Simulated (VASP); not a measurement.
# Ir (Pm-3m) in VASP: further runs

Ir is run at these levels: PBE; tasks: single point.

All numbers are computed with VASP 6.6.1; they aren't measurements. Logs are shortened: lines on timing, memory, paths and dates and some standing lists are left out, and cuts for length are marked.

## 1. The cell of the first run

It takes space group Pm-3m (No. 221, cubic). Conventional cell: a = 2.518 Å, b = 2.518 Å, c = 2.518 Å, α = 90.00°, β = 90.00°, γ = 90.00°. Ir (site symmetry m-3m) has 6 Ir at 2.52 Å within 3.3 Å.

## 2. Single point, PBE (volume scaled by 0.9405)

INCAR reads:

```
SYSTEM = Ir
  ALGO = Normal
  EDIFF = 1E-6
  ENCUT = 520
  GGA = PE
  ISIF = 2
  ISMEAR = -1
  LASPH = .True.
  LCHARG = .True.
  LELF = .True.
  LREAL = .False.
  LVHAR = .True.
  LWAVE = .False.
  NBANDS = 10
  NELM = 60
  PREC = Accurate
  SIGMA = 0.05
```

KPOINTS reads:

```
k-points
0
Gamma
  14 14 14
  0 0 0
```

POSCAR reads:

```
Ir
1.0
    2.5179487926      0.0000000000      0.0000000000
    0.0000000000      2.5179487926      0.0000000000
    0.0000000000      0.0000000000      2.5179487926
Ir
1
Direct
    0.0000000000      0.0000000000      0.0000000000
```

Potentials or basis: VASP PAW PBE potentials, release 64 (Ir).

Started as:

```console
$ cat potpaw_PBE.64/Ir/POTCAR > POTCAR
$ mpirun -np 1 vasp_std > vasp.out
```

OUTCAR:

```text
SYSTEM = Ir
   EDIFF = 1E-6
   ENCUT = 520
   GGA = PE
   ISIF = 2
   ISMEAR = -1
   LASPH = .True.
   LREAL = .False.
   NELM = 60
   PREC = Accurate

 ion  position               nearest neighbor table
   1  0.000  0.000  0.000-

  LATTYP: Found a simple cubic cell.
 ALAT       =     2.5179487926

  Lattice vectors:

 A1 = (   2.5179487926,   0.0000000000,   0.0000000000)
 A2 = (   0.0000000000,   2.5179487926,   0.0000000000)
 A3 = (   0.0000000000,   0.0000000000,   2.5179487926)

Analysis of symmetry for initial positions (statically):
=====================================================================
 Subroutine PRICEL returns:
 Original cell was already a primitive cell.

 Routine SETGRP: Setting up the symmetry group for a
 simple cubic supercell.

 Subroutine GETGRP returns: Found 48 space group operations
 (whereof 48 operations were pure point group operations)
 out of a pool of 48 trial point group operations.

The static configuration has the point symmetry O_h .

Analysis of symmetry for dynamics (positions and initial velocities):
=====================================================================
 Subroutine PRICEL returns:
 Original cell was already a primitive cell.

 Routine SETGRP: Setting up the symmetry group for a
 simple cubic supercell.

 Subroutine GETGRP returns: Found 48 space group operations
 (whereof 48 operations were pure point group operations)
 out of a pool of 48 trial point group operations.

The dynamic configuration has the point symmetry O_h .

 Subroutine INISYM returns: Found 48 space group operations
 (whereof 48 operations are pure point group operations),
 and found     1 'primitive' translations

----------------------------------------------------------------------------------------

                                     Primitive cell

  volume of cell :      15.9640

  direct lattice vectors                    reciprocal lattice vectors
     2.517948793  0.000000000  0.000000000     0.397148664  0.000000000  0.000000000
     0.000000000  2.517948793  0.000000000     0.000000000  0.397148664  0.000000000
     0.000000000  0.000000000  2.517948793     0.000000000  0.000000000  0.397148664

  length of vectors
     2.517948793  2.517948793  2.517948793     0.397148664  0.397148664  0.397148664

  position of ions in fractional coordinates (direct lattice)
     0.000000000  0.000000000  0.000000000

  ion indices of the primitive-cell ions
   primitive index   ion index
                 1           1

----------------------------------------------------------------------------------------

 KPOINTS: k-points

Automatic generation of k-mesh.
 Grid dimensions read from file:
 generate k-points for:   14   14   14

 Generating k-lattice:

  Cartesian coordinates                     Fractional coordinates (reciprocal lattice)
     0.028367762  0.000000000  0.000000000     0.071428571  0.000000000  0.000000000
     0.000000000  0.028367762  0.000000000     0.000000000  0.071428571  0.000000000
     0.000000000  0.000000000  0.028367762     0.000000000  0.000000000  0.071428571

  Length of vectors
     0.028367762  0.028367762  0.028367762

  Shift w.r.t. Gamma in fractional coordinates (k-lattice)
     0.000000000  0.000000000  0.000000000

 Subroutine IBZKPT returns following result:
 ===========================================

 Found    120 irreducible k-points:

 Following reciprocal coordinates:
            Coordinates               Weight
  0.000000  0.000000  0.000000      1.000000
  0.071429  0.000000  0.000000      6.000000
  0.142857  0.000000  0.000000      6.000000
  0.214286  0.000000  0.000000      6.000000
  0.285714  0.000000  0.000000      6.000000
  0.357143  0.000000  0.000000      6.000000
[... 16 lines left out ...]
  0.285714  0.214286  0.000000     24.000000
  0.357143  0.214286  0.000000     24.000000
 [... further k-points ...]
   k-points           NKPTS =    120   k-points in BZ     NKDIM =    120   number of bands    NBANDS=     10
   number of dos      NEDOS =    301   number of ions     NIONS =      1
   total plane-waves  NPLWV =   8000
   dimension x,y,z NGX =    20 NGY =   20 NGZ =   20
   dimension x,y,z NGXF=    40 NGYF=   40 NGZF=   40
   ions per type =               1
   NGX,Y,Z   is equivalent  to a cutoff of  13.20, 13.20, 13.20 a.u.
   NGXF,Y,Z  is equivalent  to a cutoff of  26.41, 26.41, 26.41 a.u.
 SYSTEM =  Ir
   PREC   = accura    normal or accurate (medium, high low for compatibility)
   ISTART =      0    job   : 0-new  1-cont  2-samecut
   ICHARG =      2    charge: 1-file 2-atom 10-const
   ISPIN  =      1    spin polarized calculation?
   LNONCOLLINEAR =      F non collinear calculations
   LSORBIT =      F    spin-orbit coupling
   LASPH  =      T    aspherical Exc in radial PAW
   ENCUT  =  520.0 eV  38.22 Ry    6.18 a.u.   4.68  4.68  4.68*2*pi/ulx,y,z
   NELM   =     60;   NELMIN=  2; NELMDL= -5     # of ELM steps
   EDIFF  = 0.1E-05   stopping-criterion for ELM
   LREAL  =      F    real-space projection
   EDIFFG = 0.1E-04   stopping-criterion for IOM
   NSW    =      0    number of steps for IOM
   IBRION =     -1    ionic relax: 0-MD 1-quasi-New 2-CG
   NFREE  =      0    steps in history (QN), initial steepest desc. (CG)
   ISIF   =      2    stress and relaxation
   ISYM   =      2    0-nonsym 1-usesym 2-fastsym
   POTIM  = 0.5000    time-step for ionic-motion
   TEBEG  =    0.0;   TEEND  =   0.0 temperature during run
   PSTRESS=    0.0 pullay stress
   NELECT =       9.0000    total number of electrons
   NUPDOWN=      -1.0000    fix difference up-down
   EMIN   =  10.00;   EMAX   =-10.00  energy-range for DOS
   EFERMI =   0.00;   METHOD = LEGACY
   ISMEAR =    -1;   SIGMA  =   0.05  broadening in eV -4-tet -1-fermi 0-gaus
   EFERMI_NEDOS =   21; number of points for ismear=-14 and -15
   IALGO  =     38    algorithm
   IMIX   =      4    mixing-type and parameters
     AMIX     =   0.40;   BMIX     =  1.00
     AMIX_MAG =   1.60;   BMIX_MAG =  1.00
  volume/ion in A,a.u.               =      15.96       107.73
  Fermi-wavevector in a.u.,A,eV,Ry     =   1.352411  2.555687 24.885276  1.829016
  Thomas-Fermi vector in A             =   2.479752
   LORBIT       =      0    0 simple, 1 ext, 2 COOP (PROOUT), +10 PAW based schemes
   GGA     = PE    functional components
   LHFCALC =     F    Hartree Fock is set to
   AEXX    =    0.0000 exact exchange contribution
   IVDW    =     0    specifies the selected vdW correction
   LEPSILON=     F    determine dielectric tensor
   LRPA    =     F    only Hartree local field effects (RPA)
 non-spin polarized calculation
  energy-cutoff  :      520.00
  volume of cell :       15.96
 maximum number of plane-waves:       449
 NGX is ok and might be reduce to    20
   NGX =  9   NGY =  9   NGZ =  9

 number of electron       9.0000001 magnetization

 Free energy of the ion-electron system (eV)
  ---------------------------------------------------
  ext. energy  EPLUGINS =         0.00000000
  ---------------------------------------------------
  free energy    TOTEN  =        -7.82032562 eV

  energy without entropy =       -7.81070083  energy(sigma->0) =       -7.81551323

 E-fermi :   8.3484     XC(G=0): -13.1033

 val. band max:        8.3271221362   @ k =   0.1429   0.1429   0.0714
 cond. band min:       8.4117881729   @ k =   0.2143   0.0000   0.0000
 fundamental gap:      0.0846660367
 Fermi energy:         8.3484486527

 k-point     1 :       0.0000    0.0000    0.0000
  band No.  band energies     occupation
      1      -1.3068      2.00000
      2       1.8737      2.00000
      3       1.8737      2.00000
      4       9.7807      0.00000
      5       9.7807      0.00000
      6       9.7807      0.00000
      7      24.3420      0.00000
      8      24.3420      0.00000
      9      24.3420      0.00000
     10      30.5895      0.00000

 k-point     2 :       0.0714    0.0000    0.0000
  band No.  band energies     occupation
      1      -1.1397      2.00000
      2       1.9096      2.00000
      3       2.0417      2.00000
      4       9.5857      0.00000
      5       9.5857      0.00000
      6       9.7954      0.00000
      7      23.2950      0.00000
      8      24.6618      0.00000
      9      24.6618      0.00000
     10      31.2763      0.00000

 k-point     3 :       0.1429    0.0000    0.0000
  band No.  band energies     occupation
      1      -0.6844      2.00000
      2       2.0117      2.00000
      3       2.5581      2.00000
      4       9.0752      0.00000
      5       9.0752      0.00000
      6       9.8371      0.00000
      7      21.2575      0.00000
      8      25.5347      0.00000
      9      25.5347      0.00000
     10      30.3036      0.00000

 k-point     4 :       0.2143    0.0000    0.0000
  band No.  band energies     occupation
      1      -0.0593      2.00000
      2       2.1633      2.00000
      3       3.4346      2.00000
      4       8.4118      0.43961
      5       8.4118      0.43961
      6       9.8979      0.00000
      7      19.1675      0.00000
      8      26.7653      0.00000
      9      26.7653      0.00000
     10      28.4569      0.00000
[... 222 lines left out ...]
 k-point    22 :       0.2143    0.2143    0.0000
  band No.  band energies     occupation
      1       1.1173      2.00000
      2       3.1615      2.00000
      3       4.1958      2.00000
      4       7.0517      2.00000
      5       8.4450      0.25313
      6       8.7324      0.00092
      7      20.8720      0.00000
      8      21.2936      0.00000
      9      28.7087      0.00000
     10      29.3053      0.00000

 k-point    23 :       0.2857    0.2143    0.0000
  band No.  band energies     occupation
      1       1.6496      2.00000
      2       3.4247      2.00000
      3       4.9157      2.00000
      4       6.9461      2.00000
      5       7.9254      1.99958
      6       8.7145      0.00132
      7      18.9558      0.00000
      8      22.2148      0.00000
      9      27.9945      0.00000
     10      30.7427      0.00000

 k-point    24 :       0.3571    0.2143    0.0000
  band No.  band energies     occupation
      1       2.1082      2.00000
      2       3.5299      2.00000
      3       4.9760      2.00000
      4       7.4140      2.00000
      5       8.0545      1.99442
      6       8.7913      0.00028
      7      17.0966      0.00000
      8      23.3394      0.00000
      9      27.1704      0.00000
     10      31.5282      0.00000

 [... further k-points ...]
[... 5 lines left out ...]
  --------------------------------------------------------------------------------------
  -------------------------------------------------------------------------------------
  Total        1.7824261      1.7824261      1.7824261      0.0000000      0.0000000      0.0000000
  in kB      178.8880931    178.8880931    178.8880931      0.0000000      0.0000000      0.0000000
  external PRESSURE =     178.8880931 kB  Pullay stress =       0.0000000 kB

 VOLUME and BASIS-vectors are now :
 -----------------------------------------------------------------------------
  energy-cutoff  :      520.00
  volume of cell :       15.96
      direct lattice vectors                 reciprocal lattice vectors
     2.517948793  0.000000000  0.000000000     0.397148664  0.000000000  0.000000000
     0.000000000  2.517948793  0.000000000     0.000000000  0.397148664  0.000000000
     0.000000000  0.000000000  2.517948793     0.000000000  0.000000000  0.397148664

 POSITION                                       TOTAL-FORCE (eV/Angst)
 -----------------------------------------------------------------------------------
      0.00000      0.00000      0.00000         0.000000      0.000000      0.000000
 -----------------------------------------------------------------------------------
    total drift:                                0.000000      0.000000      0.000000

  FREE ENERGIE OF THE ION-ELECTRON SYSTEM (eV)
  ---------------------------------------------------
  free  energy   TOTEN  =        -7.8203256200 eV

  energy  without entropy=       -7.8107008317  energy(sigma->0) =       -7.81551323
```

Wall time 8 s (1 thread of Intel Xeon 6975P-C (Granite Rapids), shared host); peak memory 0.14 GiB.

Results:

```
Free energy : -7.8203 eV
Pressure    : 17.9 GPa
```

Levels at points of the mesh, in eV from the Fermi level:
```csv
k point,band 1,band 2,band 3,band 4,band 5,band 6,band 7,band 8,band 9
"(0.00, 0.00, 0.00)",-9.66,-6.47,-6.47,1.43,1.43,1.43,15.99,15.99,15.99
"(0.50, 0.00, 0.00)",-6.57,-5.69,-1.60,-1.60,-1.12,1.74,6.40,16.39,20.58
"(0.50, 0.50, 0.00)",-7.00,-5.05,-1.03,-1.03,3.68,4.61,4.61,12.25,14.60
"(0.50, 0.50, 0.50)",-5.64,-5.64,-5.64,3.89,3.89,9.07,11.31,11.31,11.31
```

Caveat: the cell differs from its parent crystal (volume scaled by 0.9405); spin-orbit coupling is left out, which moves the levels of the heavy elements.

## 3. Single point, PBE (volume scaled by 0.98)

INCAR reads:

```
SYSTEM = Ir
PREC = Accurate ; ENCUT = 520
EDIFF = 1E-6 ; ISMEAR = -1
SIGMA = 0.05 ; LREAL = .False.
LASPH = .True. ; NELM = 80
ALGO = Normal ; ISIF = 2
LWAVE = .False. ; LCHARG = .False.
GGA = PE ; NBANDS = 10
```

KPOINTS reads:

```
Automatic mesh
0
Gamma
  14 14 14
  0 0 0
```

POSCAR reads:

```
Ir
1.0
    2.5527168920      0.0000000000      0.0000000000
    0.0000000000      2.5527168920      0.0000000000
    0.0000000000      0.0000000000      2.5527168920
Ir
1
Direct
    0.0000000000      0.0000000000      0.0000000000
```

Potentials or basis: VASP PAW PBE potentials, release 64 (Ir).

Started as:

```console
$ cat potpaw_PBE.64/Ir/POTCAR > POTCAR
$ mpirun -np 1 vasp_std > vasp.out
```

It took 7.3 s on 1 thread of Intel Xeon 6975P-C (Granite Rapids), shared host; peak memory 0.13 GiB.

The run converged. Its results:

- Free energy: -7.8683 eV
- Pressure: 5.4 GPa

Levels at points of the mesh, in eV from the Fermi level:
| k point | band 1 | band 2 | band 3 | band 4 | band 5 | band 6 | band 7 | band 8 |
| --- | --- | --- | --- | --- | --- | --- | --- | --- |
| (0.00, 0.00, 0.00) | -9.28 | -6.11 | -6.11 | 1.33 | 1.33 | 1.33 | 15.72 | 15.72 |
| (0.50, 0.00, 0.00) | -6.29 | -5.37 | -1.50 | -1.50 | -0.97 | 1.61 | 6.03 | 16.36 |
| (0.50, 0.50, 0.00) | -6.57 | -4.81 | -0.97 | -0.97 | 3.43 | 4.54 | 4.54 | 11.58 |
| (0.50, 0.50, 0.50) | -5.29 | -5.29 | -5.29 | 3.63 | 3.63 | 9.23 | 10.91 | 10.91 |

Caveat: the cell differs from its parent crystal (volume scaled by 0.98); spin-orbit coupling is left out, which moves the levels of the heavy elements.

## 4. Single point, PBE

This run uses another cell than the first one, of 16.97 Å³/atom, 1.063 times its volume.

INCAR reads:

```
SYSTEM = Ir
PREC = Accurate ; ENCUT = 520
EDIFF = 1E-6 ; ISMEAR = -1
SIGMA = 0.05 ; LREAL = .FALSE.
LASPH = .TRUE. ; NELM = 80
ALGO = Normal ; ISIF = 2
LWAVE = .FALSE. ; LCHARG = .FALSE.
GGA = PE ; NBANDS = 10
```

KPOINTS reads:

```
regular mesh
0
G
  14 14 14
  0 0 0
```

POSCAR reads:

```
Ir
1.0
    2.5699655024      0.0000000000      0.0000000000
    0.0000000000      2.5699655024      0.0000000000
    0.0000000000      0.0000000000      2.5699655024
Ir
1
Direct
    0.0000000000      0.0000000000      0.0000000000
```

Started as:

```console
$ cat potpaw_PBE.64/Ir/POTCAR > POTCAR
$ mpirun -np 1 vasp_std > vasp.out
```

It took 8.3 s on 1 thread of Intel Xeon 6975P-C (Granite Rapids), shared host; peak memory 0.14 GiB.

The run converged. Its results:

```yaml
Free_energy: -7.8743 eV
Pressure: 0.2 GPa
```

Levels at points of the mesh, in eV from the Fermi level:
| k point | band 2 | band 3 | band 4 | band 5 | band 6 | band 7 |
| --- | --- | --- | --- | --- | --- | --- |
| (0.00, 0.00, 0.00) | -5.94 | -5.94 | 1.28 | 1.28 | 1.28 | 15.58 |
| (0.50, 0.00, 0.00) | -5.23 | -1.45 | -1.45 | -0.89 | 1.55 | 5.86 |
| (0.50, 0.50, 0.00) | -4.69 | -0.94 | -0.94 | 3.31 | 4.51 | 4.51 |
| (0.50, 0.50, 0.50) | -5.13 | -5.13 | 3.50 | 3.50 | 9.31 | 10.73 |

Caveat: spin-orbit coupling is left out, which moves the levels of the heavy elements.

## 5. Single point, PBE (volume scaled by 1.02)

INCAR reads:

```
ALGO     = Normal         # electronic algorithm
EDIFF    = 1E-6           # SCF threshold, eV
ENCUT    = 520            # plane-wave cutoff, eV
GGA      = PE             # functional
ISIF     = 2              # what is computed and relaxed
ISMEAR   = -1             # smearing method
LASPH    = T              # aspherical terms in the spheres
LCHARG   = F              # write CHGCAR
LREAL    = F              # projectors in reciprocal space
LWAVE    = F              # write WAVECAR
NBANDS   = 10             # bands
NELM     = 100            # most SCF steps
PREC     = Accurate       # precision mode
SIGMA    = 0.05           # smearing width, eV
```

KPOINTS reads:

```
k-points
0
Gamma
  14 14 14
```

POSCAR reads:

```
Ir
1.0
    2.5869856375      0.0000000000      0.0000000000
    0.0000000000      2.5869856375      0.0000000000
    0.0000000000      0.0000000000      2.5869856375
Ir
1
Direct
    0.0000000000      0.0000000000      0.0000000000
```

Started as:

```console
$ cat potpaw_PBE.64/Ir/POTCAR > POTCAR
$ mpirun -np 1 vasp_std > vasp.out
```

Run time: 8.3 s. Hardware: 1 thread of Intel Xeon 6975P-C (Granite Rapids), shared host; peak memory 0.14 GiB.

It converged, with:

```yaml
Free_energy: -7.8699 eV
Pressure: -4.5 GPa
```

Levels at points of the mesh, in eV from the Fermi level:
| k point | band 1 | band 2 | band 3 | band 4 | band 5 | band 6 | band 7 | band 8 |
| --- | --- | --- | --- | --- | --- | --- | --- | --- |
| (0.00, 0.00, 0.00) | -8.93 | -5.78 | -5.78 | 1.23 | 1.23 | 1.23 | 15.45 | 15.45 |
| (0.50, 0.00, 0.00) | -6.02 | -5.08 | -1.41 | -1.41 | -0.82 | 1.49 | 5.69 | 16.33 |
| (0.50, 0.50, 0.00) | -6.17 | -4.58 | -0.91 | -0.91 | 3.20 | 4.48 | 4.48 | 10.97 |
| (0.50, 0.50, 0.50) | -4.97 | -4.97 | -4.97 | 3.38 | 3.38 | 9.37 | 10.56 | 10.56 |

Caveat: the cell differs from its parent crystal (volume scaled by 1.02); spin-orbit coupling is left out, which moves the levels of the heavy elements.

## 6. Overview

| cell | gap on the mesh (eV) | pressure (GPa) |
| --- | --- | --- |
| a = 2.518 Å, 1 atom | none | 17.9 |
| a = 2.553 Å, 1 atom | none | 5.4 |
| a = 2.570 Å, 1 atom | none | 0.2 |
| a = 2.587 Å, 1 atom | none | -4.5 |

Alike in all rows: task single point; level PBE; potentials or basis VASP PAW PBE potentials, release 64 (Ir); no spin polarisation; k mesh 14 × 14 × 14; cutoff (eV) 520; smearing fermi-dirac 0.05 eV.

Caveats: spin-orbit coupling is left out, which moves the levels of the heavy elements.

Total energies depend on the potentials used, so only differences within one code and one set of settings carry meaning.
